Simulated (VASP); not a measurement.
Wanted: the native input for a VASP 6.6.1 run.

```yaml
Task: single point
Functional: PBE
Potentials_or_basis: VASP PAW PBE potentials, release 64 (Si, C)
Cutoff: 600 eV
k_mesh: 3 × 3 × 3
Occupations: gaussian, width 0.01 eV
Spin: no spin polarisation
Dipole_correction: no
Further_INCAR_settings: LREAL = Auto; ALGO = Normal; EDIFF = 1e-06; NBANDS = 141
```

The structure of SiC lies in POSCAR:

```
SiC
1.0
    0.0000000000      6.5309910000      6.5309910000
    6.5309910000      0.0000000000      6.5309910000
    6.5309910000      6.5309910000      0.0000000000
Si C
27 27
Direct
    0.0837430000      0.0887470000      0.0793000000
    0.0915610000      0.0840160000      0.4164810000
    0.0858800000      0.0791160000      0.7484120000
    0.0762880000      0.4156330000      0.0825870000
    0.0829890000      0.4176980000      0.4199190000
    0.0811520000      0.4071530000      0.7438530000
    0.0847530000      0.7486470000      0.0853230000
    0.0807690000      0.7473820000      0.4123950000
    0.0752370000      0.7452630000      0.7458720000
    0.4154400000      0.0810590000      0.0905050000
    0.4159940000      0.0804280000      0.4194400000
    0.4246360000      0.0729170000      0.7566050000
    0.4146490000      0.4237980000      0.0842410000
    0.4159020000      0.4128600000      0.4255810000
    0.4160320000      0.4182800000      0.7491140000
    0.4147270000      0.7483850000      0.0917370000
    0.4200270000      0.7474490000      0.4115810000
    0.4110540000      0.7478080000      0.7547970000
    0.7502840000      0.0869880000      0.0885380000
    0.7450860000      0.0862310000      0.4226090000
    0.7466190000      0.0798520000      0.7482640000
    0.7515160000      0.4168790000      0.0783420000
    0.7468230000      0.4145750000      0.4142050000
    0.7486880000      0.4206710000      0.7501410000
    0.7488690000      0.7528570000      0.0843940000
    0.7493570000      0.7480990000      0.4149610000
    0.7516240000      0.7479210000      0.7467470000
    0.0042980000     -0.0011220000     -0.0011330000
    0.0031590000      0.0048800000      0.3332000000
   -0.0018970000     -0.0057700000      0.6601340000
   -0.0013870000      0.3336330000     -0.0057840000
   -0.0036650000      0.3316020000      0.3246060000
    0.0047700000      0.3237990000      0.6701250000
    0.0022840000      0.6711940000     -0.0009980000
   -0.0001950000      0.6632640000      0.3379610000
   -0.0090640000      0.6749050000      0.6562370000
    0.3247350000      0.0046420000     -0.0031680000
    0.3284060000     -0.0003420000      0.3348640000
    0.3374390000     -0.0020940000      0.6679870000
    0.3324000000      0.3323460000     -0.0008660000
    0.3250570000      0.3177180000      0.3328010000
    0.3326920000      0.3347730000      0.6708610000
    0.3356290000      0.6623990000      0.0100640000
    0.3346250000      0.6630630000      0.3287530000
    0.3314560000      0.6603900000      0.6695630000
    0.6659360000     -0.0006270000     -0.0001970000
    0.6674190000     -0.0010280000      0.3322080000
    0.6630200000     -0.0018940000      0.6598360000
    0.6567130000      0.3333000000      0.0047810000
    0.6694960000      0.3293670000      0.3376030000
    0.6656650000      0.3269320000      0.6636910000
    0.6636490000      0.6684410000      0.0042760000
    0.6701770000      0.6689980000      0.3293070000
    0.6720350000      0.6702230000      0.6635270000
```

The input as run:

INCAR

```
SYSTEM = SiC
PREC = Accurate ; ENCUT = 600
EDIFF = 1E-6 ; ISMEAR = 0
SIGMA = 0.01 ; LREAL = Auto
LASPH = .TRUE. ; NELM = 120
ALGO = Normal ; ISIF = 2
LWAVE = .FALSE. ; LCHARG = .TRUE.
GGA = PE ; LVHAR = .TRUE.
NBANDS = 141 ; GGA_COMPAT = .FALSE.
KPAR = 4
```

KPOINTS

```
Automatic mesh
0
G
  3 3 3
  0 0 0
```

Potentials or basis: VASP PAW PBE potentials, release 64 (Si, C).

The run is started by

```sh
$ cat potpaw_PBE.64/Si/POTCAR potpaw_PBE.64/C/POTCAR > POTCAR
$ mpirun -np 4 vasp_std > vasp.out
```

It gave:

The pressure is 5.0 GPa. The largest force is 3.655 eV/Å. The band gap on the k mesh is 1.28 eV.

Caveat: the cell stands under pressure; forces of over 1 eV/Å act on the atoms, so gaps and moduli don't describe the material at rest.

Run time: 22 min on 4 MPI ranks on Intel(R) Xeon(R) Platinum 8275CL CPU @ 3.00GHz (Skylake/Cascade Lake) (shared host), peak memory 1.5 GiB a rank.
